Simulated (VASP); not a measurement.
# Zn (Fd-3m) in VASP: further runs

The runs below take Zn through single point, with PBE.

Program: VASP 6.6.1. These are calculated values, not measurements. Logs are shortened: lines on timing, memory, paths and dates and some standing lists are left out, and cuts for length are marked.

## 1. The cell of the first run

The structure is cubic, space group Fd-3m (No. 227). The conventional cell has a = 5.719 Å, b = 5.719 Å, c = 5.719 Å, α = 90.00°, β = 90.00°, γ = 90.00°. Within 3.3 Å of Zn (site symmetry -43m) lie 4 Zn at 2.48 Å.

## 2. Single point, PBE (volume scaled by 0.95)

INCAR

```
  PREC = Accurate
  ENCUT = 520
  EDIFF = 1E-6
  ISMEAR = -1
  SIGMA = 0.05
  LREAL = F
  LASPH = T
  NELM = 80
  ALGO = Normal
  ISIF = 2
  LWAVE = F
  LCHARG = F
  GGA = PE
  NBANDS = 19
```

KPOINTS

```
Automatic mesh
0
Gamma
  11 11 11
```

POSCAR

```
Zn
1.0
    0.0000000000      2.8595864212      2.8595864212
    2.8595864212      0.0000000000      2.8595864212
    2.8595864212      2.8595864212      0.0000000000
Zn
2
Direct
    0.0000000000      0.0000000000      0.0000000000
    0.2500000000      0.2500000000      0.2500000000
```

Potentials or basis: VASP PAW PBE potentials, release 64 (Zn).

Launch:

```
cat potpaw_PBE.64/Zn/POTCAR > POTCAR
mpirun -np 1 vasp_std > vasp.out
```

OUTCAR:

```text
PREC = Accurate
   ENCUT = 520
   EDIFF = 1E-6
   ISMEAR = -1
   LREAL = F
   LASPH = T
   NELM = 80
   ISIF = 2
   GGA = PE

 ion  position               nearest neighbor table
   1  0.000  0.000  0.000-   2 2.48   2 2.48   2 2.48   2 2.48
   2  0.250  0.250  0.250-   1 2.48   1 2.48   1 2.48   1 2.48

  LATTYP: Found a face centered cubic cell.
 ALAT       =     5.7191728424

  Lattice vectors:

 A1 = (   0.0000000000,   2.8595864212,   2.8595864212)
 A2 = (   2.8595864212,   0.0000000000,   2.8595864212)
 A3 = (   2.8595864212,   2.8595864212,   0.0000000000)

Analysis of symmetry for initial positions (statically):
=====================================================================
 Subroutine PRICEL returns:
 Original cell was already a primitive cell.

 Routine SETGRP: Setting up the symmetry group for a
 face centered cubic supercell.

 Subroutine GETGRP returns: Found 48 space group operations
 (whereof 24 operations were pure point group operations)
 out of a pool of 48 trial point group operations.

The static configuration has the point symmetry T_d .
 The point group associated with its full space group is O_h .

Analysis of symmetry for dynamics (positions and initial velocities):
=====================================================================
 Subroutine PRICEL returns:
 Original cell was already a primitive cell.

 Routine SETGRP: Setting up the symmetry group for a
 face centered cubic supercell.

 Subroutine GETGRP returns: Found 48 space group operations
 (whereof 24 operations were pure point group operations)
 out of a pool of 48 trial point group operations.

The dynamic configuration has the point symmetry T_d .
 The point group associated with its full space group is O_h .

 Subroutine INISYM returns: Found 48 space group operations
 (whereof 24 operations are pure point group operations),
 and found     1 'primitive' translations

----------------------------------------------------------------------------------------

                                     Primitive cell

  volume of cell :      46.7670

  direct lattice vectors                    reciprocal lattice vectors
     0.000000000  2.859586421  2.859586421    -0.174850460  0.174850460  0.174850460
     2.859586421  0.000000000  2.859586421     0.174850460 -0.174850460  0.174850460
     2.859586421  2.859586421  0.000000000     0.174850460  0.174850460 -0.174850460

  length of vectors
     4.044065900  4.044065900  4.044065900     0.302849880  0.302849880  0.302849880

  position of ions in fractional coordinates (direct lattice)
     0.000000000  0.000000000  0.000000000
     0.250000000  0.250000000  0.250000000

  ion indices of the primitive-cell ions
   primitive index   ion index
                 1           1
                 2           2

----------------------------------------------------------------------------------------

 KPOINTS: Automatic mesh

Automatic generation of k-mesh.
 Grid dimensions read from file:
 generate k-points for:   11   11   11

 Generating k-lattice:

  Cartesian coordinates                     Fractional coordinates (reciprocal lattice)
    -0.015895496  0.015895496  0.015895496     0.090909091  0.000000000  0.000000000
     0.015895496 -0.015895496  0.015895496     0.000000000  0.090909091  0.000000000
     0.015895496  0.015895496 -0.015895496     0.000000000  0.000000000  0.090909091

  Length of vectors
     0.027531807  0.027531807  0.027531807

  Shift w.r.t. Gamma in fractional coordinates (k-lattice)
     0.000000000  0.000000000  0.000000000

 Subroutine IBZKPT returns following result:
 ===========================================

 Found     56 irreducible k-points:

 Following reciprocal coordinates:
            Coordinates               Weight
  0.000000  0.000000  0.000000      1.000000
  0.090909  0.000000  0.000000      8.000000
  0.181818  0.000000  0.000000      8.000000
  0.272727  0.000000  0.000000      8.000000
  0.363636  0.000000  0.000000      8.000000
  0.454545  0.000000  0.000000      8.000000
[... 16 lines left out ...]
 -0.272727  0.181818  0.000000     24.000000
 -0.181818  0.181818  0.000000     12.000000
 [... further k-points ...]
   k-points           NKPTS =     56   k-points in BZ     NKDIM =     56   number of bands    NBANDS=     19
   number of dos      NEDOS =    301   number of ions     NIONS =      2
   total plane-waves  NPLWV =  27000
   dimension x,y,z NGX =    30 NGY =   30 NGZ =   30
   dimension x,y,z NGXF=    60 NGYF=   60 NGZF=   60
   ions per type =               2
   NGX,Y,Z   is equivalent  to a cutoff of  12.33, 12.33, 12.33 a.u.
   NGXF,Y,Z  is equivalent  to a cutoff of  24.67, 24.67, 24.67 a.u.
 SYSTEM =  unknown system
   PREC   = accura    normal or accurate (medium, high low for compatibility)
   ISTART =      0    job   : 0-new  1-cont  2-samecut
   ICHARG =      2    charge: 1-file 2-atom 10-const
   ISPIN  =      1    spin polarized calculation?
   LNONCOLLINEAR =      F non collinear calculations
   LSORBIT =      F    spin-orbit coupling
   LASPH  =      T    aspherical Exc in radial PAW
   ENCUT  =  520.0 eV  38.22 Ry    6.18 a.u.   7.52  7.52  7.52*2*pi/ulx,y,z
   NELM   =     80;   NELMIN=  2; NELMDL= -5     # of ELM steps
   EDIFF  = 0.1E-05   stopping-criterion for ELM
   LREAL  =      F    real-space projection
   EDIFFG = 0.1E-04   stopping-criterion for IOM
   NSW    =      0    number of steps for IOM
   IBRION =     -1    ionic relax: 0-MD 1-quasi-New 2-CG
   NFREE  =      0    steps in history (QN), initial steepest desc. (CG)
   ISIF   =      2    stress and relaxation
   ISYM   =      2    0-nonsym 1-usesym 2-fastsym
   POTIM  = 0.5000    time-step for ionic-motion
   TEBEG  =    0.0;   TEEND  =   0.0 temperature during run
   PSTRESS=    0.0 pullay stress
   NELECT =      24.0000    total number of electrons
   NUPDOWN=      -1.0000    fix difference up-down
   EMIN   =  10.00;   EMAX   =-10.00  energy-range for DOS
   EFERMI =   0.00;   METHOD = LEGACY
   ISMEAR =    -1;   SIGMA  =   0.05  broadening in eV -4-tet -1-fermi 0-gaus
   EFERMI_NEDOS =   21; number of points for ismear=-14 and -15
   IALGO  =     38    algorithm
   IMIX   =      4    mixing-type and parameters
     AMIX     =   0.40;   BMIX     =  1.00
     AMIX_MAG =   1.60;   BMIX_MAG =  1.00
  volume/ion in A,a.u.               =      23.38       157.80
  Fermi-wavevector in a.u.,A,eV,Ry     =   1.310686  2.476838 23.373421  1.717898
  Thomas-Fermi vector in A             =   2.441199
   LORBIT       =      0    0 simple, 1 ext, 2 COOP (PROOUT), +10 PAW based schemes
   GGA     = PE    functional components
   LHFCALC =     F    Hartree Fock is set to
   AEXX    =    0.0000 exact exchange contribution
   IVDW    =     0    specifies the selected vdW correction
   LEPSILON=     F    determine dielectric tensor
   LRPA    =     F    only Hartree local field effects (RPA)
 non-spin polarized calculation
  energy-cutoff  :      520.00
  volume of cell :       46.77
 maximum number of plane-waves:      1283
 NGX is ok and might be reduce to    30
   NGX = 15   NGY = 15   NGZ = 15

 number of electron      24.0000035 magnetization

 Free energy of the ion-electron system (eV)
  ---------------------------------------------------
  ext. energy  EPLUGINS =         0.00000000
  ---------------------------------------------------
  free energy    TOTEN  =        -1.27054201 eV

  energy without entropy =       -1.26423863  energy(sigma->0) =       -1.26739032

 E-fermi :   0.4939     XC(G=0):  -9.1898

 val. band max:        0.4677399061   @ k =   0.3636   0.2727   0.0000
 cond. band min:       0.5547955898   @ k =  -0.4545   0.2727   0.0000
 fundamental gap:      0.0870556837
 Fermi energy:         0.4939333173

 k-point     1 :       0.0000    0.0000    0.0000
  band No.  band energies     occupation
      1      -7.2956      2.00000
      2      -7.1360      2.00000
      3      -7.1360      2.00000
      4      -7.1360      2.00000
      5      -7.0938      2.00000
      6      -7.0938      2.00000
[... 11 lines left out ...]
     18       8.1004      0.00000
     19       9.7638      0.00000

 k-point     2 :       0.0909    0.0000    0.0000
  band No.  band energies     occupation
      1      -7.2061      2.00000
      2      -7.1611      2.00000
      3      -7.1611      2.00000
      4      -7.1321      2.00000
      5      -7.0593      2.00000
      6      -7.0593      2.00000
[... 11 lines left out ...]
     18       9.0210      0.00000
     19      10.5282      0.00000

 k-point     3 :       0.1818    0.0000    0.0000
  band No.  band energies     occupation
      1      -7.1839      2.00000
      2      -7.1839      2.00000
      3      -7.1382      2.00000
      4      -7.0143      2.00000
      5      -7.0143      2.00000
      6      -6.9797      2.00000
[... 11 lines left out ...]
     18      10.2674      0.00000
     19      11.1625      0.00000

 k-point     4 :       0.2727    0.0000    0.0000
  band No.  band energies     occupation
      1      -7.1893      2.00000
      2      -7.1893      2.00000
      3      -7.1307      2.00000
      4      -6.9874      2.00000
      5      -6.9874      2.00000
      6      -6.8496      2.00000
[... 11 lines left out ...]
     18      10.3341      0.00000
     19      11.8451      0.00000

 k-point     5 :       0.3636    0.0000    0.0000
  band No.  band energies     occupation
      1      -7.1806      2.00000
      2      -7.1805      2.00000
      3      -7.1206      2.00000
      4      -6.9854      2.00000
      5      -6.9854      2.00000
      6      -6.8402      2.00000
[... 11 lines left out ...]
     18       9.8105      0.00000
     19      13.3053      0.00000
[... 334 lines left out ...]
      2      -7.1847      2.00000
      3      -7.0888      2.00000
      4      -6.9208      2.00000
      5      -6.9009      2.00000
      6      -6.8583      2.00000
[... 11 lines left out ...]
     18      11.4247      0.00000
     19      12.7770      0.00000

 k-point    22 :      -0.3636    0.1818    0.0000
  band No.  band energies     occupation
      1      -7.2301      2.00000
      2      -7.2079      2.00000
      3      -7.0643      2.00000
      4      -6.9699      2.00000
      5      -6.8766      2.00000
      6      -6.8440      2.00000
[... 11 lines left out ...]
     18      12.0705      0.00000
     19      12.7372      0.00000

 k-point    23 :      -0.2727    0.1818    0.0000
  band No.  band energies     occupation
      1      -7.2259      2.00000
      2      -7.2091      2.00000
      3      -7.0715      2.00000
      4      -6.9998      2.00000
      5      -6.8750      2.00000
      6      -6.8248      2.00000
[... 11 lines left out ...]
     18      10.6873      0.00000
     19      11.3420      0.00000

 k-point    24 :      -0.1818    0.1818    0.0000
  band No.  band energies     occupation
      1      -7.2298      2.00000
      2      -7.1823      2.00000
      3      -7.1078      2.00000
      4      -7.0069      2.00000
      5      -6.9101      2.00000
      6      -6.8268      2.00000
[... 11 lines left out ...]
     18       9.5041      0.00000
     19      10.7383      0.00000

 [... further k-points ...]
[... 5 lines left out ...]
  --------------------------------------------------------------------------------------
  -------------------------------------------------------------------------------------
  Total        0.5049761      0.5049761      0.5049761      0.0000000     -0.0000000     -0.0000000
  in kB       17.2998248     17.2998248     17.2998248      0.0000000     -0.0000000     -0.0000000
  external PRESSURE =      17.2998248 kB  Pullay stress =       0.0000000 kB

 VOLUME and BASIS-vectors are now :
 -----------------------------------------------------------------------------
  energy-cutoff  :      520.00
  volume of cell :       46.77
      direct lattice vectors                 reciprocal lattice vectors
     0.000000000  2.859586421  2.859586421    -0.174850460  0.174850460  0.174850460
     2.859586421  0.000000000  2.859586421     0.174850460 -0.174850460  0.174850460
     2.859586421  2.859586421  0.000000000     0.174850460  0.174850460 -0.174850460

 POSITION                                       TOTAL-FORCE (eV/Angst)
 -----------------------------------------------------------------------------------
      0.00000      0.00000      0.00000         0.000000      0.000000      0.000000
      1.42979      1.42979      1.42979        -0.000000     -0.000000     -0.000000
 -----------------------------------------------------------------------------------
    total drift:                                0.000000     -0.000000      0.000000

  FREE ENERGIE OF THE ION-ELECTRON SYSTEM (eV)
  ---------------------------------------------------
  free  energy   TOTEN  =        -1.2705420074 eV

  energy  without entropy=       -1.2642386306  energy(sigma->0) =       -1.26739032
```

It took 39 s on 1 thread of Intel Xeon Platinum 8488C (Sapphire Rapids), shared host; peak memory 0.18 GiB.

Results:

```
Free energy            : -1.2705 eV
Pressure               : 1.7 GPa
Band gap on the k mesh : zero (band 12 reaches 5.92 eV, above the bottom of band 13 at -0.24 eV)
```

Levels at points of the mesh, in eV from the Fermi level:
```csv
k point,band 10,band 11,band 12,band 13,band 14,band 15
"(0.00, 0.00, 0.00)",-6.77,-6.77,5.43,5.43,5.43,6.89
```

Caveat: the cell differs from its parent crystal (volume scaled by 0.95).

## 3. Single point, PBE (volume scaled by 0.975)

INCAR

```
SYSTEM = Zn
  ALGO = Normal
  EDIFF = 1E-6
  ENCUT = 520
  GGA = PE
  ISIF = 2
  ISMEAR = -1
  LASPH = .True.
  LCHARG = .False.
  LREAL = .False.
  LWAVE = .False.
  NBANDS = 19
  NELM = 80
  PREC = Accurate
  SIGMA = 0.05
```

KPOINTS

```
k-points
0
Gamma
  11 11 11
  0 0 0
```

POSCAR

```
Zn
1.0
    0.0000000000      2.8844536383      2.8844536383
    2.8844536383      0.0000000000      2.8844536383
    2.8844536383      2.8844536383      0.0000000000
Zn
2
Direct
    0.0000000000      0.0000000000      0.0000000000
    0.2500000000      0.2500000000      0.2500000000
```

Potentials or basis: VASP PAW PBE potentials, release 64 (Zn).

Launch:

```
cat potpaw_PBE.64/Zn/POTCAR > POTCAR
mpirun -np 1 vasp_std > vasp.out
```

Wall time 39 s (1 thread of Intel Xeon Platinum 8488C (Sapphire Rapids), shared host); peak memory 0.18 GiB.

Results (log left out):

- Free energy: -1.2806 eV
- Pressure: 0.9 GPa
- Band gap on the k mesh: zero (band 12 reaches 5.70 eV, above the bottom of band 13 at -0.30 eV)

Levels at points of the mesh, in eV from the Fermi level:
```csv
k point,band 10,band 11,band 12,band 13,band 14,band 15
"(0.00, 0.00, 0.00)",-6.76,-6.76,5.31,5.31,5.31,6.78
```

Caveat: the cell differs from its parent crystal (volume scaled by 0.975).

## 4. Single point, PBE

This run uses another cell than the first one, of 24.61 Å³/atom, 1.053 times its volume.

INCAR

```
SYSTEM = Zn
  ALGO = Normal
  EDIFF = 1E-6
  ENCUT = 520
  GGA = PE
  ISIF = 2
  ISMEAR = -1
  LASPH = .TRUE.
  LCHARG = .FALSE.
  LREAL = .FALSE.
  LWAVE = .FALSE.
  NBANDS = 19
  NELM = 60
  PREC = Accurate
  SIGMA = 0.05
```

KPOINTS

```
k-points
0
G
  11 11 11
  0 0 0
```

POSCAR

```
Zn
1.0
    0.0000000000      2.9088993262      2.9088993262
    2.9088993262      0.0000000000      2.9088993262
    2.9088993262      2.9088993262      0.0000000000
Zn
2
Direct
    0.0000000000      0.0000000000      0.0000000000
    0.2500000000      0.2500000000      0.2500000000
```

Launch:

```
cat potpaw_PBE.64/Zn/POTCAR > POTCAR
mpirun -np 1 vasp_std > vasp.out
```

Wall time 33 s (1 thread of Intel Xeon Platinum 8488C (Sapphire Rapids), shared host); peak memory 0.19 GiB.

Results (log left out):

* Free energy: -1.2846 eV
* Pressure: 0.1 GPa
* Band gap on the k mesh: zero (band 12 reaches 5.49 eV, above the bottom of band 13 at -0.35 eV)

Levels at points of the mesh, in eV from the Fermi level:
| k point | band 10 | band 11 | band 12 | band 13 | band 14 | band 15 |
| --- | --- | --- | --- | --- | --- | --- |
| (0.00, 0.00, 0.00) | -6.76 | -6.76 | 5.18 | 5.18 | 5.18 | 6.66 |

## 5. Single point, PBE (volume scaled by 1.025)

INCAR

```
  PREC = Accurate
  ENCUT = 520
  EDIFF = 1E-7
  ISMEAR = -1
  SIGMA = 0.05
  LREAL = F
  LASPH = T
  NELM = 100
  ALGO = Normal
  ISIF = 2
  LWAVE = F
  LCHARG = F
  GGA = PE
  NBANDS = 19
```

KPOINTS

```
Automatic mesh
0
Gamma
  11 11 11
```

POSCAR

```
Zn
1.0
    0.0000000000      2.9329409068      2.9329409068
    2.9329409068      0.0000000000      2.9329409068
    2.9329409068      2.9329409068      0.0000000000
Zn
2
Direct
    0.0000000000      0.0000000000      0.0000000000
    0.2500000000      0.2500000000      0.2500000000
```

Launch:

```
cat potpaw_PBE.64/Zn/POTCAR > POTCAR
mpirun -np 1 vasp_std > vasp.out
```

Run time: 41 s. Hardware: 1 thread of Intel Xeon Platinum 8488C (Sapphire Rapids), shared host; peak memory 0.19 GiB.

It converged, with:

```
Free energy            : -1.2833 eV
Pressure               : -0.5 GPa
Band gap on the k mesh : zero (band 12 reaches 5.29 eV, above the bottom of band 13 at -0.40 eV)
```

Levels at points of the mesh, in eV from the Fermi level:
```csv
k point,band 8,band 9,band 10,band 11,band 12,band 13,band 14,band 15,band 16,band 17
"(0.00, 0.00, 0.00)",-6.95,-6.95,-6.76,-6.76,5.06,5.06,5.06,6.55,6.55,6.55
```

Caveat: the cell differs from its parent crystal (volume scaled by 1.025).

(Part 1 of 2 ends here.)
